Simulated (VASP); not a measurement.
A run of VASP 6.6.1:

Contents of INCAR:

```
SYSTEM = Al14SiO24
  PREC = Accurate
  ENCUT = 520
  EDIFF = 1E-6
  ISMEAR = 0
  SIGMA = 0.01
  LREAL = Auto
  LASPH = .TRUE.
  NELM = 120
  ALGO = Normal
  ISIF = 2
  LWAVE = .FALSE.
  LCHARG = .FALSE.
  GGA = PE
  NBANDS = 120
  GGA_COMPAT = .FALSE.
```

Contents of KPOINTS:

```
Automatic mesh
0
Gamma
  1 1 1
  0.25 0.25 0.25
```

Contents of POSCAR:

```
Al14SiO24
1.0
    2.4039417600      1.3879164200      4.3742070900
   -4.8078835200      2.7758328500      8.7484141900
    0.0000000000     -5.5516656900      8.7484141900
Si Al O
1 14 24
Direct
    0.6608628913      0.3292309501      0.3306945380
    0.1497102135      0.0754374997      0.0711916125
    0.3541144081      0.1746322920      0.1738508056
    0.6490676210      0.3244311852      0.8227581709
    0.8471662086      0.4259353148      0.9291973264
    0.1410646762      0.0897497406      0.5634467098
    0.3532077398      0.1757448570      0.6749189342
    0.6411424758      0.8251425128      0.3269550955
    0.8495684775      0.9263595147      0.4275064868
    0.1307099507      0.5625718340      0.0921461302
    0.3430946385      0.6819061784      0.1722864522
    0.6510904503      0.8269393052      0.8214512384
    0.8576552287      0.9262016114      0.9229099681
    0.1729991150      0.5680785458      0.5665269697
    0.3552104175      0.6758688917      0.6815037005
    0.4431027584      0.0284802712      0.3739344471
    0.9344327953      0.1316712031      0.2810838178
    0.0416280005      0.3699928913      0.2149474265
    0.7507825448      0.2207516083      0.0274217502
    0.3056459639      0.2693348932      0.4627697845
    0.5565962353      0.4610115919      0.1367048241
    0.4455450006      0.0281282430      0.8735777558
    0.9447253631      0.1291124769      0.7713168462
    0.0536199527      0.3760385251      0.7212133162
    0.7476463593      0.2172237990      0.5223831318
    0.2524260004      0.2752319165      0.9690815962
    0.5163742931      0.4789313922      0.6431938436
    0.4214477643      0.5233329867      0.3696972712
    0.9427072898      0.6461356761      0.2591651999
    0.0579624094      0.8797511644      0.2217380349
    0.7483386630      0.7213561467      0.0307203696
    0.2486029907      0.7773838931      0.4718900642
    0.5550598880      0.9746652273      0.1233724017
    0.4404744325      0.5279159142      0.8841521572
    0.9370834128      0.6245177931      0.7870791117
    0.0573225636      0.8775803419      0.7207801926
    0.7561717409      0.7198228438      0.5278614116
    0.2541791957      0.7794263355      0.9690754389
    0.5572452057      0.9688528579      0.6264791275
```

Potentials or basis: VASP PAW PBE potentials, release 64 (Si, Al, O).

The run is started by

```bash
$ cat potpaw_PBE.64/Si/POTCAR potpaw_PBE.64/Al/POTCAR potpaw_PBE.64/O/POTCAR > POTCAR
$ mpirun -np 1 vasp_std > vasp.out
```

Hardware: 1 thread of Intel(R) Xeon(R) Processor (Emerald Rapids) (shared host).

Task: Estimate the wall time of this run.

Result: It took 11 min on 1 thread of Intel(R) Xeon(R) Processor (Emerald Rapids), on a shared host, peak memory 0.56 GiB. Counts: scf iterations 48, k points 1.
